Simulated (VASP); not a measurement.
# Na2N (P6_3/mmc) in VASP: single point with PBE

Aim: the single point of Na2N with PBE.

Everything below comes from runs of VASP 6.6.1. Logs are shortened: lines on timing, memory, paths and dates and some standing lists are left out, and cuts for length are marked.

**1. The cell of the first run**

Symmetry: P6_3/mmc, No. 194, hexagonal system. Conventional cell: a = 4.680 Å, b = 4.680 Å, c = 5.811 Å, α = 90.00°, β = 90.00°, γ = 120.00°. Na (site symmetry -6m2) has 5 N at 2.70 to 2.91 Å and 6 Na at 3.07 Å within 3.6 Å. Within 3.8 Å of Na (site symmetry -3m) lie 8 Na at 2.91 to 3.07 Å and 6 N at 3.07 Å. Within 3.6 Å of N (site symmetry -6m2) lie 11 Na at 2.70 to 3.07 Å.

The cell was generated, and may not be a known phase.

**2. Single point, PBE**

Input file INCAR:

```
PREC = Accurate
ENCUT = 600
EDIFF = 1E-6
ISMEAR = 0
SIGMA = 0.1
LREAL = False
LASPH = True
NELM = 120
ALGO = Normal
ISIF = 2
LWAVE = False
LCHARG = True
GGA = PE
LELF = True
LVHAR = True
NBANDS = 28
GGA_COMPAT = False
```

Input file KPOINTS:

```
regular mesh
0
Gamma
  6 6 4
```

Input file POSCAR:

```
Na2N
1.0
    4.6802372600      0.0000000000      0.0000000000
   -2.3401186300      4.0532043600      0.0000000000
    0.0000000000      0.0000000000      5.8108108100
Na N
4 2
Direct
    0.3333333300      0.6666666700      0.7500000000
    0.0000000000      0.0000000000      0.0000000000
    0.0000000000      0.0000000000      0.5000000000
    0.6666666700      0.3333333300      0.2500000000
    0.6666666700      0.3333333300      0.7500000000
    0.3333333300      0.6666666700      0.2500000000
```

Potentials or basis: VASP PAW PBE potentials, release 64 (Na_pv, N).

On the command line:

```sh
cat potpaw_PBE.64/Na_pv/POTCAR potpaw_PBE.64/N/POTCAR > POTCAR
mpirun -np 1 vasp_std > vasp.out
```

OUTCAR:

```text
PREC = Accurate
   ENCUT = 600
   EDIFF = 1E-6
   ISMEAR = 0
   LREAL = False
   LASPH = True
   NELM = 120
   ISIF = 2
   GGA = PE

 ion  position               nearest neighbor table
   1  0.333  0.667  0.750-
   2  0.000  0.000  0.000-
   3  0.000  0.000  0.500-
   4  0.667  0.333  0.250-
   5  0.667  0.333  0.750-
   6  0.333  0.667  0.250-

  LATTYP: Found a hexagonal cell.
 ALAT       =     4.6802372600
 C/A-ratio  =     1.2415632984

  Lattice vectors:

 A1 = (   4.6802372600,   0.0000000000,   0.0000000000)
 A2 = (  -2.3401186300,   4.0532043600,   0.0000000000)
 A3 = (   0.0000000000,   0.0000000000,   5.8108108100)

Analysis of symmetry for initial positions (statically):
=====================================================================
 Subroutine PRICEL returns:
 Original cell was already a primitive cell.

 Routine SETGRP: Setting up the symmetry group for a
 hexagonal supercell.

 Subroutine GETGRP returns: Found 24 space group operations
 (whereof 12 operations were pure point group operations)
 out of a pool of 24 trial point group operations.

The static configuration has the point symmetry D_3d.
 The point group associated with its full space group is D_6h.

Analysis of symmetry for dynamics (positions and initial velocities):
=====================================================================
 Subroutine PRICEL returns:
 Original cell was already a primitive cell.

 Routine SETGRP: Setting up the symmetry group for a
 hexagonal supercell.

 Subroutine GETGRP returns: Found 24 space group operations
 (whereof 12 operations were pure point group operations)
 out of a pool of 24 trial point group operations.

The dynamic configuration has the point symmetry D_3d.
 The point group associated with its full space group is D_6h.

 Subroutine INISYM returns: Found 24 space group operations
 (whereof 12 operations are pure point group operations),
 and found     1 'primitive' translations

----------------------------------------------------------------------------------------

                                     Primitive cell

  volume of cell :     110.2308

  direct lattice vectors                    reciprocal lattice vectors
     4.680237260  0.000000000  0.000000000     0.213664382  0.123359188  0.000000000
    -2.340118630  4.053204360  0.000000000     0.000000000  0.246718377  0.000000000
     0.000000000  0.000000000  5.810810810     0.000000000  0.000000000  0.172093023

  length of vectors
     4.680237260  4.680237257  5.810810810     0.246718377  0.246718377  0.172093023

  position of ions in fractional coordinates (direct lattice)
     0.333333330  0.666666670  0.750000000
     0.000000000  0.000000000  0.000000000
     0.000000000  0.000000000  0.500000000
     0.666666670  0.333333330  0.250000000
     0.666666670  0.333333330  0.750000000
     0.333333330  0.666666670  0.250000000

  ion indices of the primitive-cell ions
   primitive index   ion index
                 1           1
                 2           2
                 3           3
                 4           4
                 5           5
                 6           6

----------------------------------------------------------------------------------------

 KPOINTS: regular mesh

Automatic generation of k-mesh.
 Grid dimensions read from file:
 generate k-points for:    6    6    4

 Generating k-lattice:

  Cartesian coordinates                     Fractional coordinates (reciprocal lattice)
     0.035610730  0.020559865  0.000000000     0.166666667  0.000000000  0.000000000
     0.000000000  0.041119729  0.000000000     0.000000000  0.166666667  0.000000000
     0.000000000  0.000000000  0.043023256     0.000000000  0.000000000  0.250000000

  Length of vectors
     0.041119729  0.041119729  0.043023256

  Shift w.r.t. Gamma in fractional coordinates (k-lattice)
     0.000000000  0.000000000  0.000000000

 Subroutine IBZKPT returns following result:
 ===========================================

 Found     21 irreducible k-points:

 Following reciprocal coordinates:
            Coordinates               Weight
  0.000000  0.000000  0.000000      1.000000
  0.166667 -0.000000  0.000000      6.000000
  0.333333 -0.000000  0.000000      6.000000
  0.500000 -0.000000  0.000000      3.000000
  0.166667  0.166667  0.000000      6.000000
  0.333333  0.166667  0.000000     12.000000
[... 13 lines left out ...]
  0.333333  0.166667  0.500000     12.000000
  0.333333  0.333333  0.500000      2.000000
   k-points           NKPTS =     21   k-points in BZ     NKDIM =     21   number of bands    NBANDS=     28
   number of dos      NEDOS =    301   number of ions     NIONS =      6
   total plane-waves  NPLWV =  76800
   dimension x,y,z NGX =    40 NGY =   40 NGZ =   48
   dimension x,y,z NGXF=    80 NGYF=   80 NGZF=   96
   ions per type =               4   2
   NGX,Y,Z   is equivalent  to a cutoff of  14.21, 14.21, 13.73 a.u.
   NGXF,Y,Z  is equivalent  to a cutoff of  28.42, 28.42, 27.47 a.u.
 SYSTEM =  unknown system
   PREC   = accura    normal or accurate (medium, high low for compatibility)
   ISTART =      0    job   : 0-new  1-cont  2-samecut
   ICHARG =      2    charge: 1-file 2-atom 10-const
   ISPIN  =      1    spin polarized calculation?
   LNONCOLLINEAR =      F non collinear calculations
   LSORBIT =      F    spin-orbit coupling
   LASPH  =      T    aspherical Exc in radial PAW
   ENCUT  =  600.0 eV  44.10 Ry    6.64 a.u.   9.35  9.35 11.61*2*pi/ulx,y,z
   NELM   =    120;   NELMIN=  2; NELMDL= -5     # of ELM steps
   EDIFF  = 0.1E-05   stopping-criterion for ELM
   LREAL  =      F    real-space projection
   EDIFFG = 0.1E-04   stopping-criterion for IOM
   NSW    =      0    number of steps for IOM
   IBRION =     -1    ionic relax: 0-MD 1-quasi-New 2-CG
   NFREE  =      0    steps in history (QN), initial steepest desc. (CG)
   ISIF   =      2    stress and relaxation
   ISYM   =      2    0-nonsym 1-usesym 2-fastsym
   POTIM  = 0.5000    time-step for ionic-motion
   TEBEG  =    0.0;   TEEND  =   0.0 temperature during run
   PSTRESS=    0.0 pullay stress
   NELECT =      38.0000    total number of electrons
   NUPDOWN=      -1.0000    fix difference up-down
   EMIN   =  10.00;   EMAX   =-10.00  energy-range for DOS
   EFERMI =   0.00;   METHOD = LEGACY
   ISMEAR =     0;   SIGMA  =   0.10  broadening in eV -4-tet -1-fermi 0-gaus
   EFERMI_NEDOS =   21; number of points for ismear=-14 and -15
   IALGO  =     38    algorithm
   IMIX   =      4    mixing-type and parameters
     AMIX     =   0.40;   BMIX     =  1.00
     AMIX_MAG =   1.60;   BMIX_MAG =  1.00
  volume/ion in A,a.u.               =      18.37       123.98
  Fermi-wavevector in a.u.,A,eV,Ry     =   1.147894  2.169204 17.927851  1.317660
  Thomas-Fermi vector in A             =   2.284571
   LORBIT       =      0    0 simple, 1 ext, 2 COOP (PROOUT), +10 PAW based schemes
   GGA     = PE    functional components
   LHFCALC =     F    Hartree Fock is set to
   AEXX    =    0.0000 exact exchange contribution
   IVDW    =     0    specifies the selected vdW correction
   LEPSILON=     F    determine dielectric tensor
   LRPA    =     F    only Hartree local field effects (RPA)
 non-spin polarized calculation
 Gauss-broadening in eV      SIGMA  =   0.10
  energy-cutoff  :      600.00
  volume of cell :      110.23
 maximum number of plane-waves:      3725
 NGX is ok and might be reduce to    40

 number of electron      38.0000019 magnetization

 Free energy of the ion-electron system (eV)
  ---------------------------------------------------
  ext. energy  EPLUGINS =         0.00000000
  ---------------------------------------------------
  free energy    TOTEN  =       -17.57222551 eV

  energy without entropy =      -17.52332846  energy(sigma->0) =      -17.54777698

 E-fermi :   0.5173     XC(G=0):  -8.2696

 val. band max:        0.4987455635   @ k =   0.1667   0.1667   0.0000
 cond. band min:       0.5279200040   @ k =   0.0000   0.0000   0.0000
 fundamental gap:      0.0291744405
 Fermi energy:         0.5172610488

 k-point     1 :       0.0000    0.0000    0.0000
  band No.  band energies     occupation
      1     -23.6982      2.00000
      2     -23.5163      2.00000
      3     -23.5163      2.00000
      4     -23.5070      2.00000
      5     -23.4900      2.00000
      6     -23.4900      2.00000
[... 20 lines left out ...]
     27       8.7592      0.00000
     28       9.1207      0.00000

 k-point     2 :       0.1667   -0.0000    0.0000
  band No.  band energies     occupation
      1     -23.6986      2.00000
      2     -23.5169      2.00000
      3     -23.5166      2.00000
      4     -23.5069      2.00000
      5     -23.4911      2.00000
      6     -23.4901      2.00000
[... 20 lines left out ...]
     27       9.0492      0.00000
     28       9.2737      0.00000

 k-point     3 :       0.3333   -0.0000    0.0000
  band No.  band energies     occupation
      1     -23.6995      2.00000
      2     -23.5181      2.00000
      3     -23.5172      2.00000
      4     -23.5066      2.00000
      5     -23.4934      2.00000
      6     -23.4903      2.00000
[... 20 lines left out ...]
     27       8.5878      0.00000
     28       8.7877      0.00000

 k-point     4 :       0.5000   -0.0000    0.0000
  band No.  band energies     occupation
      1     -23.6999      2.00000
      2     -23.5187      2.00000
      3     -23.5175      2.00000
      4     -23.5065      2.00000
      5     -23.4946      2.00000
      6     -23.4905      2.00000
[... 485 lines left out ...]
     27       8.8462      0.00000
     28       8.8462      0.00000

 k-point    20 :       0.3333    0.1667    0.5000
  band No.  band energies     occupation
      1     -23.6041      2.00000
      2     -23.6041      2.00000
      3     -23.5070      2.00000
      4     -23.5070      2.00000
      5     -23.5037      2.00000
      6     -23.5037      2.00000
[... 20 lines left out ...]
     27       9.1958      0.00000
     28       9.1958      0.00000

 k-point    21 :       0.3333    0.3333    0.5000
  band No.  band energies     occupation
      1     -23.6041      2.00000
      2     -23.6041      2.00000
      3     -23.5080      2.00000
      4     -23.5080      2.00000
      5     -23.5033      2.00000
      6     -23.5033      2.00000
[... 20 lines left out ...]
     27       9.9508      0.00000
     28       9.9508      0.00000

------------------------ aborting loop because EDIFF is reached ----------------------------------------

  FORCE on cell =-STRESS in cart. coord.  units (eV):
  Direction    XX          YY          ZZ          XY          YZ          ZX
  --------------------------------------------------------------------------------------
  -------------------------------------------------------------------------------------
  Total       -5.1440357     -5.1440357     -1.7296865      0.0000000      0.0000000      0.0000000
  in kB      -74.7672580    -74.7672579    -25.1405550      0.0000000      0.0000000      0.0000000
  external PRESSURE =     -58.2250236 kB  Pullay stress =       0.0000000 kB

 VOLUME and BASIS-vectors are now :
 -----------------------------------------------------------------------------
  energy-cutoff  :      600.00
  volume of cell :      110.23
      direct lattice vectors                 reciprocal lattice vectors
     4.680237260  0.000000000  0.000000000     0.213664382  0.123359188  0.000000000
    -2.340118630  4.053204360  0.000000000     0.000000000  0.246718377  0.000000000
     0.000000000  0.000000000  5.810810810     0.000000000  0.000000000  0.172093023

 POSITION                                       TOTAL-FORCE (eV/Angst)
 -----------------------------------------------------------------------------------
     -0.00000      2.70214      4.35811         0.000000     -0.000000      0.000000
      0.00000      0.00000      0.00000        -0.000000     -0.000000      0.000000
      0.00000      0.00000      2.90541        -0.000000     -0.000000      0.000000
      2.34012      1.35107      1.45270        -0.000000      0.000000      0.000000
      2.34012      1.35107      4.35811         0.000000     -0.000000      0.000000
     -0.00000      2.70214      1.45270        -0.000000      0.000000      0.000000
 -----------------------------------------------------------------------------------
    total drift:                               -0.000004      0.000002     -0.000000

  FREE ENERGIE OF THE ION-ELECTRON SYSTEM (eV)
  ---------------------------------------------------
  free  energy   TOTEN  =       -17.5722255061 eV

  energy  without entropy=      -17.5233284575  energy(sigma->0) =      -17.54777698
```

Run time: 96 s. Hardware: 1 thread of Intel Xeon 8481C, shared host; peak memory 0.28 GiB.

What came out:

* Free energy: -17.5722 eV
* Pressure: -5.8 GPa
* Band gap on the k mesh: zero (bands 19 and 20 overlap by 0.40 eV)

Levels at points of the mesh, in eV from the Fermi level:
| k point | band 15 | band 16 | band 17 | band 18 | band 19 | band 20 | band 21 | band 22 | band 23 | band 24 |
| --- | --- | --- | --- | --- | --- | --- | --- | --- | --- | --- |
| (0.00, 0.00, 0.00) | -1.36 | -0.37 | -0.37 | 0.01 | 0.01 | 0.38 | 0.69 | 4.04 | 6.68 | 6.89 |
| (0.50, 0.00, 0.00) | -1.66 | -0.78 | -0.69 | -0.67 | -0.19 | 0.06 | 3.66 | 4.06 | 6.03 | 6.15 |
| (0.00, 0.00, 0.50) | -0.96 | -0.96 | -0.18 | -0.18 | -0.18 | -0.18 | 2.65 | 2.65 | 7.12 | 7.12 |
| (0.50, 0.00, 0.50) | -1.60 | -1.60 | -0.34 | -0.34 | -0.05 | -0.05 | 3.77 | 3.77 | 5.84 | 5.84 |

Caveat: the cell stands under tension.

The gap in the log of VASP goes by the Fermi energy; the results here count the filled bands.